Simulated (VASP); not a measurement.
# WSO: single point with r2SCAN0

WSO, a slab with vacuum:

```
W O S
1.0
     2.99207    0.00000    0.00000
    -1.49604    2.59121    0.00000
     0.00000    0.00000   30.21242
W O S
1 1 1
Direct
  0.33333 0.66667 0.30307
  0.66667 0.33333 0.34127
  0.66667 0.33333 0.24934
```

```yaml
Program: VASP 6.6.1
Task: single point
Functional: r2SCAN0
Potentials_or_basis: VASP PAW PBE potentials, release 64 (W_sv, O, S)
Cutoff: 520 eV
k_mesh: 6 × 6 × 1
Occupations: gaussian, width 0.01 eV
Spin: no spin polarisation
```

The largest force is 0.468 eV/Å and the band gap on the k mesh is 2.93 eV (least direct gap 3.97 eV).

Forces on the atoms (eV/Å):
```
W    0.000  0.000 -0.140
O    0.000  0.000 -0.328
S    0.000  0.000  0.468
```

Levels at points of the mesh, in eV from the valence-band top:
```tsv
k point	band 10	band 11	band 12	band 13	band 14	band 15	band 16	band 17
(0.00, 0.00, 0.00)	-4.19	-2.59	-2.59	0.00	4.05	4.05	4.63	4.63
(0.50, 0.00, 0.00)	-6.09	-3.67	-2.79	-1.64	4.20	4.66	5.47	6.71
```

Wall time 30 min on 1 thread of Intel Xeon 8259CL (shared host), peak memory 0.48 GiB.

Caveat: the PAW data sets were made with another functional, which shifts forces and pressure a little; spin-orbit coupling is left out, which moves the levels of the heavy elements.
